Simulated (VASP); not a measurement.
A run of VASP 6.6.1:

INCAR

```
SYSTEM = WO2
  PREC = Accurate
  ENCUT = 520
  EDIFF = 1E-6
  ISMEAR = 0
  SIGMA = 0.02
  LREAL = .False.
  LASPH = .True.
  NELM = 120
  ALGO = Normal
  ISIF = 2
  LWAVE = .False.
  LCHARG = .False.
  LDIPOL = .True.
  IDIPOL = 3
  DIPOL = 0.5 0.5 0.500
  GGA = PE
  IVDW = 12
  NBANDS = 20
  GGA_COMPAT = .False.
  NELMDL = -8
```

The input KPOINTS:

```
regular mesh
0
Gamma
  12 12 1
  0 0 0
```

The input POSCAR:

```
WO2
1.0
    3.0520000000      0.0000000000      0.0000000000
   -1.5260000000      2.6431095324      0.0000000000
    0.0000000000      0.0000000000     32.0000000000
W O
1 2
Direct
    0.0000000000      0.0000000000      0.5000000000
    0.3333333333      0.6666666667      0.5359843750
    0.3333333333      0.6666666667      0.4640156250
```

Potentials or basis: VASP PAW PBE potentials, release 64 (W_sv, O).

Run with:

```console
$ cat potpaw_PBE.64/W_sv/POTCAR potpaw_PBE.64/O/POTCAR > POTCAR
$ mpirun -np 1 vasp_std > vasp.out
```

Hardware: 1 thread of AMD EPYC 7R13, on a shared host.

**Question.** How long does it take, and how much memory?

**Answer.** Run time: 3.5 min on 1 thread of AMD EPYC 7R13, on a shared host, peak memory 0.38 GiB. Counts: scf iterations 23, k points 19.
